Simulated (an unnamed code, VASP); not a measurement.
Two plane-wave programs on Al3Ru2

```
Al Ru
1.0
    -1.52563    1.52563    7.06591
     1.52563   -1.52563    7.06591
     1.52563    1.52563   -7.06591
Al Ru
3 2
Direct
  0.00000 0.00000 0.00000
  0.80628 0.80628 0.00000
  0.19372 0.19372 0.00000
  0.60573 0.60573 0.00000
  0.39427 0.39427 0.00000
```

Alike in both runs: functional LDA; k mesh 16 × 16 × 16; occupations gaussian, width 0.1 eV; no spin polarisation.

The unnamed code relaxed the structure, and its values are those at the end. VASP's run is a single point on that final structure, the one shown.

```csv
,VASP,unnamed code
version,VASP 6.6.1,unnamed code
potentials or method,"VASP PAW LDA potentials, release 64 (Al, Ru_pv), cutoff 520 eV","scalar-relativistic, plane waves, PAW"
valence electrons in the cell,37,41
```

|  | VASP | unnamed code | unnamed code less VASP |
| --- | --- | --- | --- |
| gap on the k mesh at the Fermi level (eV) | none | none | - |
| pressure (GPa) | 0.5 | 0.0 | -0.54 |
| rms of the force components (eV/Å) | 0.011 | 0.001 | -0.0105 |

LDA's correlation is that of Perdew and Zunger in VASP and of Perdew and Wang (1992) in the unnamed code. A gap of «none» marks a metal or a gap that the smearing closes. VASP's potentials hold 37 valence electrons a cell and the unnamed code's 41, so a difference there can come from the potentials and not from the codes.

Cost of the runs:

- unnamed code: 184 s of wall time on 1 thread of an Arm Neoverse V1, started by `dft run input.yaml --threads 1 --pin off --max-ram 2560MiB --backend cpu --events-out ev --progress --plain --runs-dir out`.

Each run was timed once on a shared host, so it is rough. The unnamed code's time covers its whole relaxation, of 5 steps. The unnamed code was a development build. These times show the scale of the cost.
